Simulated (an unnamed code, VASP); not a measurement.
**Two plane-wave programs on PbSe**

Contents of INCAR:

```
SYSTEM = PbSe
ALGO = Normal
EDIFF = 1E-6
ENCUT = 520
ISIF = 2
ISMEAR = 0
LASPH = .TRUE.
LCHARG = .FALSE.
LREAL = .FALSE.
LWAVE = .FALSE.
NBANDS = 28
NELM = 100
PREC = Accurate
SIGMA = 0.05
```

Contents of KPOINTS:

```
k-points
0
G
  8 8 6
  0 0 0
```

File POSCAR:

```
PbSe
1.0
    2.1117790582     -6.2566262970      0.0000000000
    2.1117790582      6.2566262970      0.0000000000
    0.0000000000      0.0000000000      4.4504935700
Pb Se
2 2
Direct
    0.6317607300      0.3682392700      0.7500000000
    0.3682392700      0.6317607300      0.2500000000
    0.8612899600      0.1387100400      0.7500000000
    0.1387100400      0.8612899600      0.2500000000
```

Input for the unnamed code:

```yaml
crystal:
  lattice:
    - [2.1117790582, -6.256626297, 0.0]
    - [2.1117790582, 6.256626297, 0.0]
    - [0.0, 0.0, 4.45049357]
  atoms:
    - { symbol: Pb, position: [0.63176073, 0.36823927, 0.75] }
    - { symbol: Pb, position: [0.36823927, 0.63176073, 0.25] }
    - { symbol: Se, position: [0.86128996, 0.13871004, 0.75] }
    - { symbol: Se, position: [0.13871004, 0.86128996, 0.25] }
basis:
  ecutwfc: 420
kpoints:
  mp_grid: { grid: [8, 8, 6] }
hamiltonian:
  xc: lda
scf:
  occupations: { method: gaussian, width: 0.05 }
output:
  forces: true
  stress: true
  eigenvalues: true
```

Change from the starting cell: strain -0.0200 x Voigt [1, -1, 0, 0, 0, 0], atoms carried along.

Alike in both runs: task single point; functional LDA; k mesh 8 × 8 × 6; occupations gaussian, width 0.05 eV; no spin polarisation.

```csv
,VASP,unnamed code
version,VASP 6.6.1,unnamed code
potentials or method,"VASP PAW LDA potentials, release 64 (Pb_d, Se)","scalar-relativistic, plane waves, PAW"
plane-wave cutoff (eV),520,420
valence electrons in the cell,40,60
```

```tsv
	VASP	unnamed code	unnamed code less VASP
gap on the k mesh at the Fermi level (eV)	0.70	0.71	+0.014
least direct gap on the mesh (eV)	1.05	1.06	+0.011
pressure (GPa)	-3.0	-3.1	-0.09
traceless stress, the component that is largest in VASP (GPa)	-1.24	-1.23	+0.012
rms of the force components (eV/Å)	0.103	0.113	+0.0090
```

LDA's correlation is that of Perdew and Zunger in VASP and of Perdew and Wang (1992) in the unnamed code. Atom by atom the forces differ by 0.009 eV/Å (rms over components). VASP's potentials hold 40 valence electrons a cell and the unnamed code's 60, so a difference there can come from the potentials and not from the codes.

Neither program's run includes spin-orbit coupling.
